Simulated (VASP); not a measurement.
# Zn2CdSeS2 (Immm) in VASP: single point with PBE

Aim: the single point of Zn2CdSeS2 with PBE.

Everything below comes from runs of VASP 6.6.1. Logs are shortened: lines on timing, memory, paths and dates and some standing lists are left out, and cuts for length are marked.

### 1 The cell of the first run

It takes space group Immm (No. 71, orthorhombic). The conventional cell has a = 4.331 Å, b = 7.707 Å, c = 8.441 Å, α = 90.00°, β = 90.00°, γ = 90.00°. Within 3.4 Å of Zn (site symmetry m2m) lie 2 S at 2.54 Å and 2 Cd at 2.83 Å and 2 Se at 2.96 Å. Cd (site symmetry mmm) has 2 S at 2.69 Å and 4 Zn at 2.83 Å within 3.5 Å. Se (site symmetry mmm) has 4 S at 2.65 Å and 4 Zn at 2.96 Å within 3.5 Å. S (site symmetry mm2) has 2 Zn at 2.54 Å and 2 Se at 2.65 Å and 1 Cd at 2.69 Å and 1 S at 3.07 Å within 3.4 Å.

The cell was generated, and may not be a known phase.

### 2 Single point, PBE

Input file INCAR:

```
ALGO = Normal ; EDIFF = 1E-6
ENCUT = 500 ; GGA = PE
GGA_COMPAT = F ; ISIF = 2
ISMEAR = 0 ; LASPH = T
LCHARG = F ; LREAL = F
LWAVE = F ; NBANDS = 36
NELM = 120 ; PREC = Accurate
SIGMA = 0.15
```

Input file KPOINTS:

```
k-points
0
Gamma
  3 3 3
```

Input file POSCAR:

```
Zn2CdSeS2
1.0
   -2.1655903720      4.2204879104      3.8534367153
    2.1655903720     -4.2204879104      3.8534367153
    2.1655903720      4.2204879104     -3.8534367153
Zn Cd Se S
2 1 1 2
Direct
    0.2372545384      0.7372545384      0.5000000000
    0.7627454616      0.2627454616      0.5000000000
    0.0000000000      0.0000000000      0.0000000000
    0.5000000000      0.5000000000      0.0000000000
    0.3184275301      0.0000000000      0.3184275301
    0.6815724699      0.0000000000      0.6815724699
```

Potentials or basis: VASP PAW PBE potentials, release 64 (Zn, Cd, Se, S).

The run is started by

```console
cat potpaw_PBE.64/Zn/POTCAR potpaw_PBE.64/Cd/POTCAR potpaw_PBE.64/Se/POTCAR potpaw_PBE.64/S/POTCAR > POTCAR
mpirun -np 1 vasp_std > vasp.out
```

OUTCAR:

```text
EDIFF = 1E-6
   ENCUT = 500
   GGA = PE
   ISIF = 2
   ISMEAR = 0
   LASPH = T
   LREAL = F
   NELM = 120
   PREC = Accurate

 ion  position               nearest neighbor table
   1  0.237  0.737  0.500-   5 2.54   6 2.54   3 2.83   3 2.83
   2  0.763  0.263  0.500-   6 2.54   5 2.54   3 2.83   3 2.83
   3  0.000  0.000  0.000-   5 2.69   6 2.69   1 2.83   2 2.83   1 2.83   2 2.83
   4  0.500  0.500  0.000-   6 2.65   5 2.65   6 2.65   5 2.65
   5  0.318  0.000  0.318-   1 2.54   2 2.54   4 2.65   4 2.65   3 2.69
   6  0.682  0.000  0.682-   2 2.54   1 2.54   4 2.65   4 2.65   3 2.69

  LATTYP: Found a body centered orthorhombic cell.
 ALAT       =     4.3311807440
 B/A-ratio  =     1.7793931692
 C/A-ratio  =     1.9488856087

  Lattice vectors:

 A1 = (   2.1655903720,  -4.2204879104,  -3.8534367153)
 A2 = (  -2.1655903720,  -4.2204879104,   3.8534367153)
 A3 = (  -2.1655903720,   4.2204879104,  -3.8534367153)

Analysis of symmetry for initial positions (statically):
=====================================================================
 Subroutine PRICEL returns:
 Original cell was already a primitive cell.

 Routine SETGRP: Setting up the symmetry group for a
 body centered orthorhombic supercell.

 Subroutine GETGRP returns: Found  8 space group operations
 (whereof  8 operations were pure point group operations)
 out of a pool of  8 trial point group operations.

The static configuration has the point symmetry D_2h.

Analysis of symmetry for dynamics (positions and initial velocities):
=====================================================================
 Subroutine PRICEL returns:
 Original cell was already a primitive cell.

 Routine SETGRP: Setting up the symmetry group for a
 body centered orthorhombic supercell.

 Subroutine GETGRP returns: Found  8 space group operations
 (whereof  8 operations were pure point group operations)
 out of a pool of  8 trial point group operations.

The dynamic configuration has the point symmetry D_2h.

 Subroutine INISYM returns: Found  8 space group operations
 (whereof  8 operations are pure point group operations),
 and found     1 'primitive' translations

----------------------------------------------------------------------------------------

                                     Primitive cell

  volume of cell :     140.8793

  direct lattice vectors                    reciprocal lattice vectors
[... 80 lines left out ...]
   EDIFFG = 0.1E-04   stopping-criterion for IOM
   NSW    =      0    number of steps for IOM
   IBRION =     -1    ionic relax: 0-MD 1-quasi-New 2-CG
   NFREE  =      0    steps in history (QN), initial steepest desc. (CG)
   ISIF   =      2    stress and relaxation
   ISYM   =      2    0-nonsym 1-usesym 2-fastsym
   POTIM  = 0.5000    time-step for ionic-motion
   TEBEG  =    0.0;   TEEND  =   0.0 temperature during run
   PSTRESS=    0.0 pullay stress
   NELECT =      54.0000    total number of electrons
   NUPDOWN=      -1.0000    fix difference up-down
   EMIN   =  10.00;   EMAX   =-10.00  energy-range for DOS
   EFERMI =   0.00;   METHOD = LEGACY
   ISMEAR =     0;   SIGMA  =   0.15  broadening in eV -4-tet -1-fermi 0-gaus
   EFERMI_NEDOS =   21; number of points for ismear=-14 and -15
   IALGO  =     38    algorithm
   IMIX   =      4    mixing-type and parameters
     AMIX     =   0.40;   BMIX     =  1.00
     AMIX_MAG =   1.60;   BMIX_MAG =  1.00
  volume/ion in A,a.u.               =      23.48       158.45
  Fermi-wavevector in a.u.,A,eV,Ry     =   1.189206  2.247273 19.241501  1.414210
  Thomas-Fermi vector in A             =   2.325318
   LORBIT       =      0    0 simple, 1 ext, 2 COOP (PROOUT), +10 PAW based schemes
   GGA     = PE    functional components
   LHFCALC =     F    Hartree Fock is set to
   AEXX    =    0.0000 exact exchange contribution
   IVDW    =     0    specifies the selected vdW correction
   LEPSILON=     F    determine dielectric tensor
   LRPA    =     F    only Hartree local field effects (RPA)
 non-spin polarized calculation
 Gauss-broadening in eV      SIGMA  =   0.15
  energy-cutoff  :      500.00
  volume of cell :      140.88
 maximum number of plane-waves:      3595
 NGX is ok and might be reduce to    48

 number of electron      54.0000001 magnetization

 Free energy of the ion-electron system (eV)
  ---------------------------------------------------
  ext. energy  EPLUGINS =         0.00000000
  ---------------------------------------------------
  free energy    TOTEN  =       -13.68974158 eV

  energy without entropy =      -13.65141189  energy(sigma->0) =      -13.67057673

 E-fermi :   2.5051     XC(G=0):  -9.3164

 val. band max:        2.4815581979   @ k =   0.3333  -0.0000   0.0000
 cond. band min:       2.6361098057   @ k =  -0.3333   0.3333  -0.0000
 fundamental gap:      0.1545516078
 Fermi energy:         2.5051310079

 k-point     1 :       0.0000    0.0000    0.0000
  band No.  band energies     occupation
      1     -12.9147      2.00000
      2     -10.3365      2.00000
      3      -8.9245      2.00000
      4      -6.3481      2.00000
      5      -6.3305      2.00000
      6      -6.1645      2.00000
[... 301 lines left out ...]
     35       8.1443      0.00000
     36       8.8894      0.00000

------------------------ aborting loop because EDIFF is reached ----------------------------------------

  FORCE on cell =-STRESS in cart. coord.  units (eV):
  Direction    XX          YY          ZZ          XY          YZ          ZX
  --------------------------------------------------------------------------------------
  -------------------------------------------------------------------------------------
  Total       -0.2101464     -0.0274908      0.1777197      0.0000000      0.0000000      0.0000000
  in kB       -2.3899314     -0.3126441      2.0211521      0.0000000      0.0000000      0.0000000
  external PRESSURE =      -0.2271411 kB  Pullay stress =       0.0000000 kB

 VOLUME and BASIS-vectors are now :
 -----------------------------------------------------------------------------
  energy-cutoff  :      500.00
  volume of cell :      140.88
      direct lattice vectors                 reciprocal lattice vectors
    -2.165590372  4.220487910  3.853436715     0.000000000  0.118469715  0.129754304
     2.165590372 -4.220487910  3.853436715     0.230883923  0.000000000  0.129754304
     2.165590372  4.220487910 -3.853436715     0.230883923  0.118469715  0.000000000

 POSITION                                       TOTAL-FORCE (eV/Angst)
 -----------------------------------------------------------------------------------
      2.16559     -0.00000      1.82849        -0.000000      0.000000      0.013585
      0.00000      4.22049      2.02495        -0.000000     -0.000000     -0.013585
      0.00000      0.00000      0.00000         0.000000      0.000000     -0.000000
      0.00000      0.00000      3.85344         0.000000      0.000000      0.000000
      0.00000      2.68784      0.00000         0.000000     -0.002138      0.000000
      0.00000      5.75314      0.00000         0.000000      0.002138      0.000000
 -----------------------------------------------------------------------------------
    total drift:                               -0.000000     -0.000000      0.000000

  FREE ENERGIE OF THE ION-ELECTRON SYSTEM (eV)
  ---------------------------------------------------
  free  energy   TOTEN  =       -13.6897415776 eV

  energy  without entropy=      -13.6514118912  energy(sigma->0) =      -13.67057673
```

OSZICAR:

```text
N       E                     dE             d eps       ncg     rms          rms(c)
DAV:   1     0.421488434950E+03    0.42149E+03   -0.24679E+04   576   0.158E+03
DAV:   2     0.317180029780E+02   -0.38977E+03   -0.37489E+03   580   0.381E+02
DAV:   3    -0.129999334761E+02   -0.44718E+02   -0.43490E+02   704   0.125E+02
DAV:   4    -0.144436162961E+02   -0.14437E+01   -0.14361E+01   644   0.212E+01
DAV:   5    -0.144636606565E+02   -0.20044E-01   -0.20036E-01   672   0.262E+00    0.122E+01
DAV:   6    -0.136864958828E+02    0.77716E+00   -0.18663E+00   796   0.206E+01    0.780E+00
DAV:   7    -0.136970425646E+02   -0.10547E-01   -0.67524E-01   640   0.526E+00    0.327E+00
DAV:   8    -0.136909215034E+02    0.61211E-02   -0.69959E-02   636   0.190E+00    0.565E-01
DAV:   9    -0.136895162570E+02    0.14052E-02   -0.11260E-02   672   0.749E-01    0.196E-01
DAV:  10    -0.136896747278E+02   -0.15847E-03   -0.16863E-03   620   0.187E-01    0.111E-01
DAV:  11    -0.136897450877E+02   -0.70360E-04   -0.26894E-04   672   0.106E-01    0.291E-02
DAV:  12    -0.136897394108E+02    0.56769E-05   -0.60983E-05   680   0.550E-02    0.963E-03
DAV:  13    -0.136897410003E+02   -0.15894E-05   -0.95853E-06   620   0.177E-02    0.424E-03
DAV:  14    -0.136897415776E+02   -0.57736E-06   -0.78948E-07   428   0.531E-03
   1 F= -.13689742E+02 E0= -.13670577E+02  d E =-.383297E-01
```

stdout:

```text
POSCAR found type information on POSCAR ZnCdSeS
 POSCAR found :  4 types and       6 ions
 scaLAPACK will be used
 LDA part: xc-table for (Slater+PW92), standard interpolation
 POSCAR, INCAR and KPOINTS ok, starting setup
 FFT: planning ... GRIDC
 FFT: planning ... GRID_SOFT
 FFT: planning ... GRID
 WAVECAR not read
 entering main loop
```

Wall time 61 s (1 thread of Intel Xeon 8481C, shared host); peak memory 0.34 GiB.

Results:

* Free energy: -13.6897 eV
* Pressure: 0.0 GPa
* Largest force: 0.014 eV/Å
* Band gap on the k mesh: zero (bands 27 and 28 overlap by 0.85 eV)

Forces on the atoms (eV/Å):
```
Zn   0.000  0.000  0.014
Zn   0.000  0.000 -0.014
Cd   0.000  0.000  0.000
Se   0.000  0.000  0.000
S    0.000 -0.002  0.000
S    0.000  0.002  0.000
```

Stress tensor (GPa, compression positive):
```
-0.24  0.00  0.00
 0.00 -0.03  0.00
 0.00  0.00  0.20
```

Caveat: the k points lie up to 0.54 Å⁻¹ apart, too coarse for converged energies and pressures of a metal.

The gap in the log of VASP goes by the Fermi energy; the results here count the filled bands.